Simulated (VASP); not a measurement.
Input of a VASP 6.6.1 run:

Contents of INCAR:

```
SYSTEM = TiB
  PREC = Accurate
  ENCUT = 520
  EDIFF = 1E-6
  ISMEAR = 0
  SIGMA = 0.15
  LREAL = .FALSE.
  LASPH = .TRUE.
  NELM = 60
  ALGO = Normal
  ISIF = 2
  LWAVE = .FALSE.
  LCHARG = .FALSE.
  NBANDS = 14
```

KPOINTS

```
Automatic mesh
0
G
  20 20 20
  0 0 0
```

The input POSCAR:

```
TiB
1.0
    0.0000000000      2.1010000000      2.2270600000
    2.1010000000      0.0000000000      2.2270600000
    2.1010000000      2.1010000000      0.0000000000
Ti B
1 1
Direct
    0.7500000000      0.7500000000      0.7500000000
    0.0000000000      0.0000000000      0.0000000000
```

Potentials or basis: VASP PAW LDA potentials, release 64 (Ti_sv, B).

Launch:

```console
$ cat potpaw_LDA.64/Ti_sv/POTCAR potpaw_LDA.64/B/POTCAR > POTCAR
$ mpirun -np 1 vasp_std > vasp.out
```

(1) Estimate the band gap on the k mesh.

(2) Predict the pressure.

Answers

(1) zero (an odd number of electrons rules out a gap without spin polarisation).

(2) 82.7 GPa.

Caveat: the cell differs from its parent crystal (strain +0.0600 x Voigt [0, 0, 1, 0, 0, 0]); the stress differs along the axes, from 80 to 88 GPa; an odd number of electrons without spin polarisation forces a metal; a magnetic or distorted state may lie lower.

Time and hardware: the LDA single point behind this (2 atoms in its input) took 56 s of wall time on one MPI rank of Intel Xeon 6975P-C (Granite Rapids). The host was shared with other jobs.
